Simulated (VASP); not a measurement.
# InAs (sol) (Imm2) in VASP: notebook, part 2 of 2

VASP 6.6.1. Earlier steps stand in the parts before.

### 3 Single point, PBEsol (strained cell)

Contents of INCAR:

```
ALGO = Normal
EDIFF = 1E-6
ENCUT = 500
GGA = PS
GGA_COMPAT = False
ISIF = 2
ISMEAR = 0
LASPH = True
LCHARG = False
LREAL = False
LWAVE = False
NBANDS = 16
NELM = 120
PREC = Accurate
SIGMA = 0.1
```

Contents of KPOINTS:

```
k-points
0
Gamma
  10 10 10
```

Contents of POSCAR:

```
InAs
1.0
   -0.0180685400      3.0313195726      3.0539655107
    3.0313195726     -0.0180685400      3.0539655107
    3.0132510326      3.0132510326      0.0000000000
In As
1 1
Direct
   -0.0010235889     -0.0010235889      0.0010235889
    0.2510235889      0.2510235889      0.2489764111
```

Potentials or basis: VASP PAW PBE potentials, release 64 (In_d, As).

On the command line:

```console
> cat potpaw_PBE.64/In_d/POTCAR potpaw_PBE.64/As/POTCAR > POTCAR
> mpirun -np 1 vasp_std > vasp.out
```

OUTCAR:

```text
EDIFF = 1E-6
   ENCUT = 500
   GGA = PS
   ISIF = 2
   ISMEAR = 0
   LASPH = True
   LREAL = False
   NELM = 120
   PREC = Accurate

 ion  position               nearest neighbor table
   1  0.999  0.999  0.001-   2 2.63   2 2.63   2 2.63   2 2.63
   2  0.251  0.251  0.249-   1 2.63   1 2.63   1 2.63   1 2.63

  LATTYP: Found a body centered orthorhombic cell.
 ALAT       =     4.2613804771
 B/A-ratio  =     1.0119927214
 C/A-ratio  =     1.4333221486

  Lattice vectors:

 A1 = (   0.0180685400,  -3.0313195726,  -3.0539655107)
 A2 = (  -0.0180685400,   3.0313195726,  -3.0539655107)
 A3 = (   3.0313195726,  -0.0180685400,   3.0539655107)

Analysis of symmetry for initial positions (statically):
=====================================================================
 Subroutine PRICEL returns:
 Original cell was already a primitive cell.

 Routine SETGRP: Setting up the symmetry group for a
 body centered orthorhombic supercell.

 Subroutine GETGRP returns: Found  4 space group operations
 (whereof  4 operations were pure point group operations)
 out of a pool of  8 trial point group operations.

[... 156 lines left out ...]
  ext. energy  EPLUGINS =         0.00000000
  ---------------------------------------------------
  free energy    TOTEN  =        -8.48839982 eV

  energy without entropy =       -8.48820193  energy(sigma->0) =       -8.48830087

 E-fermi :   4.2742     XC(G=0):  -9.2186

 val. band max:        4.2738950743   @ k =   0.0000   0.0000   0.0000
 cond. band min:       5.0141004485   @ k =  -0.0000  -0.0000   0.5000
 fundamental gap:      0.7402053743
 Fermi energy:         4.2742169287

 k-point     1 :       0.0000    0.0000    0.0000
  band No.  band energies     occupation
      1     -10.0826      2.00000
      2     -10.0802      2.00000
      3     -10.0798      2.00000
      4      -9.9596      2.00000
      5      -9.9588      2.00000
      6      -7.5719      2.00000
[... 433 lines left out ...]
      3     -10.0215      2.00000
      4      -9.9835      2.00000
      5      -9.9435      2.00000
      6      -6.1552      2.00000
[... 8 lines left out ...]
     15      15.2744      0.00000
     16      16.0641      0.00000

 [... further k-points ...]
[... 5 lines left out ...]
  --------------------------------------------------------------------------------------
  -------------------------------------------------------------------------------------
  Total        0.1531089      0.1531089      0.0630714      0.1472491      0.0000000      0.0000000
  in kB        4.3708786      4.3708786      1.8005334      4.2035985      0.0000000      0.0000000
  external PRESSURE =       3.5140969 kB  Pullay stress =       0.0000000 kB

 VOLUME and BASIS-vectors are now :
 -----------------------------------------------------------------------------
  energy-cutoff  :      500.00
  volume of cell :       56.12
      direct lattice vectors                 reciprocal lattice vectors
    -0.018068540  3.031319573  3.053965511    -0.163967321  0.163967321  0.163721561
     3.031319573 -0.018068540  3.053965511     0.163967321 -0.163967321  0.163721561
     3.013251033  3.013251033  0.000000000     0.165933736  0.165933736 -0.163721561

 POSITION                                       TOTAL-FORCE (eV/Angst)
 -----------------------------------------------------------------------------------
      3.01325      3.01325      6.10168         0.000000      0.000000     -0.000367
      1.50663      1.50663      1.53323         0.000000      0.000000      0.000367
 -----------------------------------------------------------------------------------
    total drift:                               -0.000000     -0.000000     -0.000277

  FREE ENERGIE OF THE ION-ELECTRON SYSTEM (eV)
  ---------------------------------------------------
  free  energy   TOTEN  =        -8.4883998229 eV

  energy  without entropy=       -8.4882019251  energy(sigma->0) =       -8.48830087
```

OSZICAR:

```text
N       E                     dE             d eps       ncg     rms          rms(c)
DAV:   1     0.110441408087E+03    0.11044E+03   -0.80796E+03  5504   0.116E+03
DAV:   2    -0.125529337838E+01   -0.11170E+03   -0.10709E+03  6040   0.289E+02
DAV:   3    -0.858748438808E+01   -0.73322E+01   -0.72989E+01  7096   0.738E+01
DAV:   4    -0.877262260714E+01   -0.18514E+00   -0.18509E+00  6824   0.130E+01
DAV:   5    -0.878104805264E+01   -0.84254E-02   -0.84253E-02  8144   0.236E+00    0.435E+00
DAV:   6    -0.852058058240E+01    0.26047E+00   -0.38130E-01  8672   0.111E+01    0.238E+00
DAV:   7    -0.848958499132E+01    0.30996E-01   -0.10431E-01  7560   0.317E+00    0.679E-01
DAV:   8    -0.848807234609E+01    0.15126E-02   -0.12652E-02  6872   0.126E+00    0.192E-01
DAV:   9    -0.848830887952E+01   -0.23653E-03   -0.85894E-04  6864   0.254E-01    0.107E-01
DAV:  10    -0.848838089159E+01   -0.72012E-04   -0.12565E-04  8080   0.161E-01    0.634E-02
DAV:  11    -0.848840016174E+01   -0.19270E-04   -0.49136E-05  6416   0.973E-02    0.420E-02
DAV:  12    -0.848839982291E+01    0.33883E-06   -0.46618E-06  6200   0.233E-02
   1 F= -.84883998E+01 E0= -.84883009E+01  d E =-.197898E-03
```

Run time: 3.9 min. Hardware: 1 thread of Intel Xeon 8259CL, shared host; peak memory 0.29 GiB.

Results:

| Property | Result |
| --- | --- |
| Free energy | -8.4884 eV |
| Pressure | 0.4 GPa |

Stress tensor (GPa, compression positive):
```
0.44 0.42 0.00
0.42 0.44 0.00
0.00 0.00 0.18
```

Caveat: the cell differs from its parent crystal (strained cell); the PAW data sets were made with another functional, which shifts forces and pressure a little; spin-orbit coupling is left out, which moves the levels of the heavy elements.

### 4 Single point, PBEsol (strained cell)

Contents of INCAR:

```
PREC = Accurate
ENCUT = 500
EDIFF = 1E-6
ISMEAR = 0
SIGMA = 0.1
LREAL = F
LASPH = T
NELM = 120
ALGO = Normal
ISIF = 2
LWAVE = F
LCHARG = F
GGA = PS
NBANDS = 16
GGA_COMPAT = F
```

Contents of KPOINTS:

```
Automatic mesh
0
Gamma
  10 10 10
```

Contents of POSCAR:

```
InAs
1.0
   -0.0155421358      3.0287931684      3.0602285043
    3.0287931684     -0.0155421358      3.0602285043
    3.0132510326      3.0132510326      0.0000000000
In As
1 1
Direct
   -0.0008790621     -0.0008790621      0.0008790621
    0.2508790621      0.2508790621      0.2491209379
```

Potentials or basis: VASP PAW PBE potentials, release 64 (In_d, As).

On the command line:

```console
> cat potpaw_PBE.64/In_d/POTCAR potpaw_PBE.64/As/POTCAR > POTCAR
> mpirun -np 1 vasp_std > vasp.out
```

OUTCAR:

```text
PREC = Accurate
   ENCUT = 500
   EDIFF = 1E-6
   ISMEAR = 0
   LREAL = F
   LASPH = T
   NELM = 120
   ISIF = 2
   GGA = PS

 ion  position               nearest neighbor table
   1  0.999  0.999  0.001-   2 2.63   2 2.63   2 2.63   2 2.63
   2  0.251  0.251  0.249-   1 2.63   1 2.63   1 2.63   1 2.63

  LATTYP: Found a body centered orthorhombic cell.
 ALAT       =     4.2613804771
 B/A-ratio  =     1.0103158586
 C/A-ratio  =     1.4362615686

  Lattice vectors:

 A1 = (  -3.0287931684,   0.0155421358,   3.0602285043)
[... 626 lines left out ...]
      4      -9.9862      2.00000
      5      -9.9472      2.00000
      6      -6.1613      2.00000
[... 8 lines left out ...]
     15      15.2768      0.00000
     16      16.0522      0.00000

 [... further k-points ...]
[... 5 lines left out ...]
  --------------------------------------------------------------------------------------
  -------------------------------------------------------------------------------------
  Total        0.1568549      0.1568549      0.0313481      0.1267911      0.0000000      0.0000000
  in kB        4.4760724      4.4760724      0.8945627      3.6181593      0.0000000      0.0000000
  external PRESSURE =       3.2822358 kB  Pullay stress =       0.0000000 kB

 VOLUME and BASIS-vectors are now :
 -----------------------------------------------------------------------------
  energy-cutoff  :      500.00
  volume of cell :       56.15
      direct lattice vectors                 reciprocal lattice vectors
    -0.015542136  3.028793168  3.060228504    -0.164239464  0.164239464  0.163386492
     3.028793168 -0.015542136  3.060228504     0.164239464 -0.164239464  0.163386492
     3.013251033  3.013251033  0.000000000     0.165933736  0.165933736 -0.163386492

 POSITION                                       TOTAL-FORCE (eV/Angst)
 -----------------------------------------------------------------------------------
      3.01325      3.01325      6.11508        -0.000000     -0.000000     -0.000277
      1.50663      1.50663      1.53549         0.000000      0.000000      0.000277
 -----------------------------------------------------------------------------------
    total drift:                               -0.000000     -0.000000     -0.000174

  FREE ENERGIE OF THE ION-ELECTRON SYSTEM (eV)
  ---------------------------------------------------
  free  energy   TOTEN  =        -8.4884716665 eV

  energy  without entropy=       -8.4882736690  energy(sigma->0) =       -8.48837267
```

It took 2.9 min on 1 thread of Intel Xeon 8259CL, shared host; peak memory 0.29 GiB.

What came out:

```
Free energy : -8.4885 eV
Pressure    : 0.3 GPa
```

Caveat: the cell differs from its parent crystal (strained cell); the PAW data sets were made with another functional, which shifts forces and pressure a little; spin-orbit coupling is left out, which moves the levels of the heavy elements.

### 5 Single point, PBEsol

Contents of INCAR:

```
SYSTEM = InAs
PREC     = Accurate       ! precision mode
ENCUT    = 500            ! plane-wave cutoff, eV
EDIFF    = 1E-6           ! SCF threshold, eV
ISMEAR   = 0              ! smearing method
SIGMA    = 0.01           ! smearing width, eV
LREAL    = .FALSE.        ! projectors in reciprocal space
LASPH    = .TRUE.         ! aspherical terms in the spheres
NELM     = 120            ! most SCF steps
ALGO     = Normal         ! electronic algorithm
ISIF     = 2              ! what is computed and relaxed
LWAVE    = .FALSE.        ! write WAVECAR
LCHARG   = .FALSE.        ! write CHGCAR
GGA      = PS             ! functional
NBANDS   = 16             ! bands
GGA_COMPAT= .FALSE.
```

Contents of KPOINTS:

```
Automatic mesh
0
G
  10 10 10
  0 0 0
```

POSCAR is that of step 4.

On the command line:

```console
> cat potpaw_PBE.64/In_d/POTCAR potpaw_PBE.64/As/POTCAR > POTCAR
> mpirun -np 1 vasp_std > vasp.out
```

It took 2.7 min on 1 thread of Intel Xeon 8259CL, shared host; peak memory 0.29 GiB.

Results (log left out):

```
Free energy            : -8.4884 eV
Pressure               : 0.3 GPa
Band gap on the k mesh : 0.07 eV, direct
```

Forces in eV/Å, atoms in the order of the input:
```
In   0.000  0.000 -0.002
As   0.000  0.000  0.002
```

Stress tensor (GPa, compression positive):
```
0.45 0.36 0.00
0.36 0.45 0.00
0.00 0.00 0.09
```

Levels at points of the mesh, in eV from the valence-band top:
| k point | band 6 | band 7 | band 8 | band 9 | band 10 | band 11 | band 12 | band 13 |
| --- | --- | --- | --- | --- | --- | --- | --- | --- |
| (0.00, 0.00, 0.00) | -11.77 | -0.35 | -0.02 | 0.00 | 0.07 | 3.81 | 3.88 | 3.91 |
| (0.50, 0.00, 0.00) | -10.35 | -5.73 | -0.99 | -0.88 | 0.90 | 4.62 | 4.70 | 6.73 |
| (0.50, 0.50, 0.00) | -9.83 | -5.84 | -2.29 | -2.18 | 1.51 | 2.07 | 8.94 | 9.11 |
| (0.00, 0.00, 0.50) | -10.32 | -5.70 | -0.99 | -0.96 | 0.82 | 4.58 | 4.63 | 6.70 |
| (0.50, 0.00, 0.50) | -9.79 | -5.78 | -2.30 | -2.29 | 1.47 | 1.97 | 8.98 | 9.08 |

Caveat: the PAW data sets were made with another functional, which shifts forces and pressure a little; spin-orbit coupling is left out, which moves the levels of the heavy elements.

### 6 Overview

| cell | smearing | pressure (GPa) |
| --- | --- | --- |
| a = 4.302, b = 4.302, c = 4.261 Å, angles 60.3, 60.3, 60.2°, 2 atoms | gaussian 0.1 eV | 0.4 |
| a = 4.303, b = 4.303, c = 4.261 Å, angles 60.3, 60.3, 60.1°, 2 atoms | gaussian 0.1 eV | 0.4 |
| a = 4.306, b = 4.306, c = 4.261 Å, angles 60.3, 60.3, 60.0°, 2 atoms | gaussian 0.1 eV | 0.3 |
| a = 4.306, b = 4.306, c = 4.261 Å, angles 60.3, 60.3, 60.0°, 2 atoms | gaussian 0.01 eV | 0.3 |

Alike in all rows: task single point; level PBEsol; potentials or basis VASP PAW PBE potentials, release 64 (In_d, As); no spin polarisation; k mesh 10 × 10 × 10; cutoff (eV) 500.

Caveats: the PAW data sets were made with another functional, which shifts forces and pressure a little; spin-orbit coupling is left out, which moves the levels of the heavy elements.

Absolute energies hang on the potentials; compare differences alone.
